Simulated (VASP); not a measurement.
# MgZnS (P4/mmm) in VASP: single point with PBE

Aim: the single point of MgZnS with PBE.

Program: VASP 6.6.1. These are calculated values, not measurements. Logs are shortened: lines on timing, memory, paths and dates and some standing lists are left out, and cuts for length are marked.

### Step 1. The cell of the first run

It takes space group P4/mmm (No. 123, tetragonal). The conventional cell has a = 3.488 Å, b = 3.488 Å, c = 5.432 Å, α = 90.00°, β = 90.00°, γ = 90.00°. Within 3.3 Å of Mg (site symmetry 4/mmm) lie 4 S at 2.47 Å. Zn (site symmetry 4/mmm) has 2 S at 2.72 Å and 4 Zn at 3.49 Å and 8 Mg at 3.67 Å within 3.7 Å. S (site symmetry 4/mmm) has 4 Mg at 2.47 Å and 2 Zn at 2.72 Å within 3.3 Å.

The cell was generated, and may not be a known phase.

### Step 2. Single point, PBE

File INCAR:

```
SYSTEM = MgZnS
  ALGO = Normal
  EDIFF = 1E-6
  ENCUT = 600
  GGA = PE
  GGA_COMPAT = .False.
  ISIF = 2
  ISMEAR = 0
  LASPH = .True.
  LCHARG = .False.
  LREAL = .False.
  LWAVE = .False.
  NBANDS = 17
  NELM = 120
  PREC = Accurate
  SIGMA = 0.2
```

File KPOINTS:

```
k-points
0
Gamma
  5 5 5
  0 0 0
```

File POSCAR:

```
MgZnS
1.0
    3.4884053493      0.0000000000      0.0000000000
    0.0000000000      3.4884314069      0.0000000000
    0.0000000000      0.0000000000      5.4315119739
Mg Zn S
1 1 1
Direct
    0.0000000000      0.0000000000      0.0000000000
    0.5000000000      0.5000000000      0.5000000000
    0.5000000000      0.5000000000      0.0000000000
```

Potentials or basis: VASP PAW PBE potentials, release 64 (Mg, Zn, S).

The run is started by

```bash
$ cat potpaw_PBE.64/Mg/POTCAR potpaw_PBE.64/Zn/POTCAR potpaw_PBE.64/S/POTCAR > POTCAR
$ mpirun -np 1 vasp_std > vasp.out
```

OUTCAR:

```text
SYSTEM = MgZnS
   EDIFF = 1E-6
   ENCUT = 600
   GGA = PE
   ISIF = 2
   ISMEAR = 0
   LASPH = .True.
   LREAL = .False.
   NELM = 120
   PREC = Accurate

 ion  position               nearest neighbor table
   1  0.000  0.000  0.000-   3 2.47   3 2.47   3 2.47   3 2.47
   2  0.500  0.500  0.500-   3 2.72   3 2.72
   3  0.500  0.500  0.000-   1 2.47   1 2.47   1 2.47   1 2.47   2 2.72   2 2.72

  LATTYP: Found a simple tetragonal cell.
 ALAT       =     3.4884053493
 C/A-ratio  =     1.5570185887

  Lattice vectors:

 A1 = (   3.4884053493,   0.0000000000,   0.0000000000)
 A2 = (   0.0000000000,   3.4884314069,   0.0000000000)
 A3 = (   0.0000000000,   0.0000000000,   5.4315119739)

Analysis of symmetry for initial positions (statically):
=====================================================================
 Subroutine PRICEL returns:
 Original cell was already a primitive cell.

 Routine SETGRP: Setting up the symmetry group for a
 simple tetragonal supercell.

 Subroutine GETGRP returns: Found 16 space group operations
 (whereof 16 operations were pure point group operations)
 out of a pool of 16 trial point group operations.

The static configuration has the point symmetry D_4h.

Analysis of symmetry for dynamics (positions and initial velocities):
=====================================================================
 Subroutine PRICEL returns:
 Original cell was already a primitive cell.

 Routine SETGRP: Setting up the symmetry group for a
 simple tetragonal supercell.

 Subroutine GETGRP returns: Found 16 space group operations
 (whereof 16 operations were pure point group operations)
 out of a pool of 16 trial point group operations.

The dynamic configuration has the point symmetry D_4h.

 Subroutine INISYM returns: Found 16 space group operations
 (whereof 16 operations are pure point group operations),
 and found     1 'primitive' translations

----------------------------------------------------------------------------------------

                                     Primitive cell

  volume of cell :      66.0964

  direct lattice vectors                    reciprocal lattice vectors
     3.488405349  0.000000000  0.000000000     0.286663934  0.000000000  0.000000000
     0.000000000  3.488431407  0.000000000     0.000000000  0.286661792  0.000000000
     0.000000000  0.000000000  5.431511974     0.000000000  0.000000000  0.184110797

  length of vectors
     3.488405349  3.488431407  5.431511974     0.286663934  0.286661792  0.184110797

  position of ions in fractional coordinates (direct lattice)
     0.000000000  0.000000000  0.000000000
     0.500000000  0.500000000  0.500000000
     0.500000000  0.500000000  0.000000000

  ion indices of the primitive-cell ions
   primitive index   ion index
                 1           1
                 2           2
                 3           3

----------------------------------------------------------------------------------------

 KPOINTS: k-points

Automatic generation of k-mesh.
 Grid dimensions read from file:
 generate k-points for:    5    5    5

 Generating k-lattice:

  Cartesian coordinates                     Fractional coordinates (reciprocal lattice)
     0.057332787  0.000000000  0.000000000     0.200000000  0.000000000  0.000000000
     0.000000000  0.057332358  0.000000000     0.000000000  0.200000000  0.000000000
     0.000000000  0.000000000  0.036822159     0.000000000  0.000000000  0.200000000

  Length of vectors
     0.057332787  0.057332358  0.036822159

  Shift w.r.t. Gamma in fractional coordinates (k-lattice)
     0.000000000  0.000000000  0.000000000

 Subroutine IBZKPT returns following result:
 ===========================================

 Found     18 irreducible k-points:

 Following reciprocal coordinates:
            Coordinates               Weight
  0.000000  0.000000  0.000000      1.000000
  0.200000  0.000000  0.000000      4.000000
  0.400000  0.000000  0.000000      4.000000
  0.200000  0.200000  0.000000      4.000000
  0.400000  0.200000  0.000000      8.000000
  0.400000  0.400000  0.000000      4.000000
[... 10 lines left out ...]
  0.400000  0.200000  0.400000     16.000000
  0.400000  0.400000  0.400000      8.000000
   k-points           NKPTS =     18   k-points in BZ     NKDIM =     18   number of bands    NBANDS=     17
   number of dos      NEDOS =    301   number of ions     NIONS =      3
   total plane-waves  NPLWV =  37632
   dimension x,y,z NGX =    28 NGY =   28 NGZ =   48
   dimension x,y,z NGXF=    56 NGYF=   56 NGZF=   96
   ions per type =               1   1   1
   NGX,Y,Z   is equivalent  to a cutoff of  13.34, 13.34, 14.69 a.u.
   NGXF,Y,Z  is equivalent  to a cutoff of  26.69, 26.69, 29.38 a.u.
 SYSTEM =  MgZnS
   PREC   = accura    normal or accurate (medium, high low for compatibility)
   ISTART =      0    job   : 0-new  1-cont  2-samecut
   ICHARG =      2    charge: 1-file 2-atom 10-const
   ISPIN  =      1    spin polarized calculation?
   LNONCOLLINEAR =      F non collinear calculations
   LSORBIT =      F    spin-orbit coupling
   LASPH  =      T    aspherical Exc in radial PAW
   ENCUT  =  600.0 eV  44.10 Ry    6.64 a.u.   6.97  6.97 10.85*2*pi/ulx,y,z
   NELM   =    120;   NELMIN=  2; NELMDL= -5     # of ELM steps
   EDIFF  = 0.1E-05   stopping-criterion for ELM
   LREAL  =      F    real-space projection
   EDIFFG = 0.1E-04   stopping-criterion for IOM
   NSW    =      0    number of steps for IOM
   IBRION =     -1    ionic relax: 0-MD 1-quasi-New 2-CG
   NFREE  =      0    steps in history (QN), initial steepest desc. (CG)
   ISIF   =      2    stress and relaxation
   ISYM   =      2    0-nonsym 1-usesym 2-fastsym
   POTIM  = 0.5000    time-step for ionic-motion
   TEBEG  =    0.0;   TEEND  =   0.0 temperature during run
   PSTRESS=    0.0 pullay stress
   NELECT =      20.0000    total number of electrons
   NUPDOWN=      -1.0000    fix difference up-down
   EMIN   =  10.00;   EMAX   =-10.00  energy-range for DOS
   EFERMI =   0.00;   METHOD = LEGACY
   ISMEAR =     0;   SIGMA  =   0.20  broadening in eV -4-tet -1-fermi 0-gaus
   EFERMI_NEDOS =   21; number of points for ismear=-14 and -15
   IALGO  =     38    algorithm
   IMIX   =      4    mixing-type and parameters
     AMIX     =   0.40;   BMIX     =  1.00
     AMIX_MAG =   1.60;   BMIX_MAG =  1.00
  volume/ion in A,a.u.               =      22.03       148.68
  Fermi-wavevector in a.u.,A,eV,Ry     =   1.099070  2.076942 16.435238  1.207956
  Thomas-Fermi vector in A             =   2.235459
   LORBIT       =      0    0 simple, 1 ext, 2 COOP (PROOUT), +10 PAW based schemes
   GGA     = PE    functional components
   LHFCALC =     F    Hartree Fock is set to
   AEXX    =    0.0000 exact exchange contribution
   IVDW    =     0    specifies the selected vdW correction
   LEPSILON=     F    determine dielectric tensor
   LRPA    =     F    only Hartree local field effects (RPA)
 non-spin polarized calculation
 Gauss-broadening in eV      SIGMA  =   0.20
  energy-cutoff  :      600.00
  volume of cell :       66.10
 maximum number of plane-waves:      2228
 NGX is ok and might be reduce to    28

 number of electron      20.0000008 magnetization

 Free energy of the ion-electron system (eV)
  ---------------------------------------------------
  ext. energy  EPLUGINS =         0.00000000
  ---------------------------------------------------
  free energy    TOTEN  =        -7.88491887 eV

  energy without entropy =       -7.87153232  energy(sigma->0) =       -7.87822559

 E-fermi :   3.2809     XC(G=0):  -9.0188

 val. band max:        3.2064057293   @ k =   0.4000   0.0000   0.2000
 cond. band min:       3.3620168242   @ k =   0.4000   0.4000   0.4000
 fundamental gap:      0.1556110949
 Fermi energy:         3.2808772826

 k-point     1 :       0.0000    0.0000    0.0000
  band No.  band energies     occupation
      1     -11.4567      2.00000
      2      -3.8048      2.00000
      3      -3.7515      2.00000
      4      -3.6605      2.00000
      5      -3.6604      2.00000
      6      -3.6076      2.00000
[... 9 lines left out ...]
     16      11.5759      0.00000
     17      11.5760      0.00000

 k-point     2 :       0.2000    0.0000    0.0000
  band No.  band energies     occupation
      1     -11.2290      2.00000
      2      -3.7806      2.00000
      3      -3.7099      2.00000
      4      -3.7020      2.00000
      5      -3.6573      2.00000
      6      -3.6280      2.00000
[... 9 lines left out ...]
     16      10.5855      0.00000
     17      11.3988      0.00000

 k-point     3 :       0.4000    0.0000    0.0000
  band No.  band energies     occupation
      1     -10.7935      2.00000
      2      -3.7618      2.00000
      3      -3.7572      2.00000
      4      -3.6604      2.00000
      5      -3.6540      2.00000
      6      -3.6523      2.00000
[... 9 lines left out ...]
     16      10.6729      0.00000
     17      11.8982      0.00000

 k-point     4 :       0.2000    0.2000    0.0000
  band No.  band energies     occupation
      1     -11.0145      2.00000
      2      -3.7282      2.00000
      3      -3.7039      2.00000
      4      -3.6993      2.00000
      5      -3.6874      2.00000
      6      -3.6509      2.00000
[... 9 lines left out ...]
     16       9.2574      0.00000
     17       9.5225      0.00000
[... 223 lines left out ...]
      1     -10.9587      2.00000
      2      -3.9910      2.00000
      3      -3.7364      2.00000
      4      -3.7274      2.00000
      5      -3.7208      2.00000
      6      -3.6566      2.00000
[... 9 lines left out ...]
     16       9.3115      0.00000
     17      11.4288      0.00000

 k-point    17 :       0.4000    0.2000    0.4000
  band No.  band energies     occupation
      1     -10.5539      2.00000
      2      -3.9528      2.00000
      3      -3.9260      2.00000
      4      -3.7124      2.00000
      5      -3.6985      2.00000
      6      -3.6671      2.00000
[... 9 lines left out ...]
     16       9.4471      0.00000
     17      10.7003      0.00000

 k-point    18 :       0.4000    0.4000    0.4000
  band No.  band energies     occupation
      1     -10.2096      2.00000
      2      -3.9053      2.00000
      3      -3.8431      2.00000
      4      -3.8321      2.00000
      5      -3.7556      2.00000
      6      -3.5754      2.00000
[... 9 lines left out ...]
     16      10.3206      0.00000
     17      10.6674      0.00000

------------------------ aborting loop because EDIFF is reached ----------------------------------------

  FORCE on cell =-STRESS in cart. coord.  units (eV):
  Direction    XX          YY          ZZ          XY          YZ          ZX
  --------------------------------------------------------------------------------------
  -------------------------------------------------------------------------------------
  Total       -0.0328556     -0.0328560      0.2125347      0.0000000      0.0000000      0.0000000
  in kB       -0.7964189     -0.7964308      5.1518434      0.0000000      0.0000000      0.0000000
  external PRESSURE =       1.1863312 kB  Pullay stress =       0.0000000 kB

 VOLUME and BASIS-vectors are now :
 -----------------------------------------------------------------------------
  energy-cutoff  :      600.00
  volume of cell :       66.10
      direct lattice vectors                 reciprocal lattice vectors
     3.488405349  0.000000000  0.000000000     0.286663934  0.000000000  0.000000000
     0.000000000  3.488431407  0.000000000     0.000000000  0.286661792  0.000000000
     0.000000000  0.000000000  5.431511974     0.000000000  0.000000000  0.184110797

 POSITION                                       TOTAL-FORCE (eV/Angst)
 -----------------------------------------------------------------------------------
      0.00000      0.00000      0.00000         0.000000      0.000000      0.000000
      1.74420      1.74422      2.71576         0.000000      0.000000      0.000000
      1.74420      1.74422      0.00000         0.000000      0.000000      0.000000
 -----------------------------------------------------------------------------------
    total drift:                                0.000000      0.000000      0.000000

  FREE ENERGIE OF THE ION-ELECTRON SYSTEM (eV)
  ---------------------------------------------------
  free  energy   TOTEN  =        -7.8849188676 eV

  energy  without entropy=       -7.8715323153  energy(sigma->0) =       -7.87822559
```

Wall time 22 s (1 thread of Intel Xeon 8481C, shared host); peak memory 0.2 GiB.

What came out:

| Property | Result |
| --- | --- |
| Free energy | -7.8849 eV |
| Pressure | 0.1 GPa |
| Band gap on the k mesh | zero (bands 10 and 11 overlap by 0.16 eV) |

Caveat: the k points lie up to 0.36 Å⁻¹ apart; semilocal functionals underestimate gaps, and a narrow one can read as zero.

The gap in the log of VASP goes by the Fermi energy; the results here count the filled bands.